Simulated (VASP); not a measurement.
A run of VASP 6.6.1 is set up as follows.

Contents of INCAR:

```
SYSTEM = CsSiI3
  PREC = Accurate
  ENCUT = 520
  EDIFF = 1E-7
  ISMEAR = 0
  SIGMA = 0.05
  LREAL = .False.
  LASPH = .True.
  NELM = 100
  ALGO = Normal
  ISIF = 2
  LWAVE = .False.
  LCHARG = .False.
  GGA = CA
  NBANDS = 25
```

Contents of KPOINTS:

```
Automatic mesh
0
Gamma
  6 6 6
  0 0 0
```

The input POSCAR:

```
CsSiI3
1.0
    3.9921637198      2.3048767983      4.1682273669
   -3.9921637198      2.3048767983      4.1682273669
    0.0000000000     -4.6097535965      4.1682273669
Cs Si I
1 1 3
Direct
    0.0010120000      0.0010120000      0.0010120000
    0.4626670000      0.4626670000      0.4626670000
    0.5018760000      0.5018760000      0.0293840000
    0.5018760000      0.0293840000      0.5018760000
    0.0293840000      0.5018760000      0.5018760000
```

Potentials or basis: VASP PAW LDA potentials, release 64 (Cs_sv, Si, I).

Command:

```console
$ cat potpaw_LDA.64/Cs_sv/POTCAR potpaw_LDA.64/Si/POTCAR potpaw_LDA.64/I/POTCAR > POTCAR
$ mpirun -np 1 vasp_std > vasp.out
```

**Question.** Predict the pressure.

**Answer.** -1.0 GPa.

**Question.** What does it give for the largest force?

**Answer.** 0.361 eV/Å.

**Question.** What does it give for the band gap on the k mesh?

**Answer.** 1.25 eV.

Stress tensor (GPa, compression positive):
```
-0.39  0.00  0.00
 0.00 -0.39  0.00
 0.00  0.00 -2.34
```

Caveat: spin-orbit coupling is left out, which moves the levels of the heavy elements. A k mesh can miss the band edges.

Timing: the LDA single point behind this (5 atoms in its input) took 1.7 min of wall time on one MPI rank of AMD EPYC 9R45 (Zen 5). The host was shared with other jobs.
